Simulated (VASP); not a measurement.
MgSnO2:

```
CELL_PARAMETERS angstrom
3.62203 0.00000 0.00000
0.00000 3.62203 0.00000
0.00000 0.00000 5.14000
ATOMIC_POSITIONS crystal
Mg 0.50000 0.50000 0.50000
Sn 0.00000 0.00000 0.00000
O 0.00000 0.50000 0.23759
O 0.50000 0.00000 0.76241
```

The cell was generated, and may not be a known phase.

```yaml
Program: VASP 6.6.1
Task: relaxation of cell and atoms
Functional: PBE
Potentials_or_basis: VASP PAW PBE potentials, release 64 (Mg, Sn_d, O)
Cutoff: 600 eV
k_mesh: 6 × 6 × 4
Occupations: gaussian, width 0.1 eV
Spin: no spin polarisation
```

At the start: pressure -0.9 GPa; volume 16.86 Å³/atom.

How do energy, volume and symmetry change on relaxing?

Over 14 steps the energy falls by 213.2 meV/atom and the volume is 15.89 Å³/atom (-5.7 %); space group P-4m2 (No. 115, to 0.1 Å) before and after.

Step by step:
| step | energy change (eV) | largest force (eV/Å) | pressure (GPa) | volume (Å³) |
| --- | --- | --- | --- | --- |
| 1 | 0.0000 | 1.9171 | -0.89 | 67.43 |
| 2 | -0.3508 | 1.6277 | -1.07 | 66.51 |
| 3 | -0.7889 | 0.1558 | -0.24 | 63.72 |
| 4 | -0.7946 | 0.0840 | -0.42 | 64.03 |
| 5 | -0.7945 | 0.0308 | -0.39 | 63.96 |
| 6 | -0.8063 | 0.0644 | 0.39 | 63.34 |
| 7 | -0.8115 | 0.2092 | 1.48 | 62.50 |
| 8 | -0.8181 | 0.2409 | 1.14 | 62.72 |
| 9 | -0.8311 | 0.3356 | 0.14 | 63.37 |
| 10 | -0.8223 | 0.5088 | -1.75 | 64.52 |
| 11 | -0.8336 | 0.3857 | -0.41 | 63.71 |
| 12 | -0.8436 | 0.2720 | -0.38 | 63.67 |
| 13 | -0.8525 | 0.0479 | -0.32 | 63.58 |
| 14 | -0.8527 | 0.0055 | -0.30 | 63.56 |

Final structure:
```yaml
crystal:
  lattice:
    - [3.46055, 0.00000, 0.00000]
    - [0.00000, 3.46055, 0.00000]
    - [0.00000, 0.00000, 5.30772]
  atoms:
    - { symbol: Mg, position: [0.50000, 0.50000, 0.50000] }
    - { symbol: Sn, position: [0.00000, 0.00000, 0.00000] }
    - { symbol: O, position: [0.00000, 0.50000, 0.30045] }
    - { symbol: O, position: [0.50000, 0.00000, 0.69955] }
```

Cost: the PBE cell relaxation behind this (4 atoms in its input) took 5.9 min of wall time on one MPI rank of Intel Xeon 8259CL. Launch command: `mpirun -np 1 vasp_std > vasp.out`. The host was shared, so the time is rough.
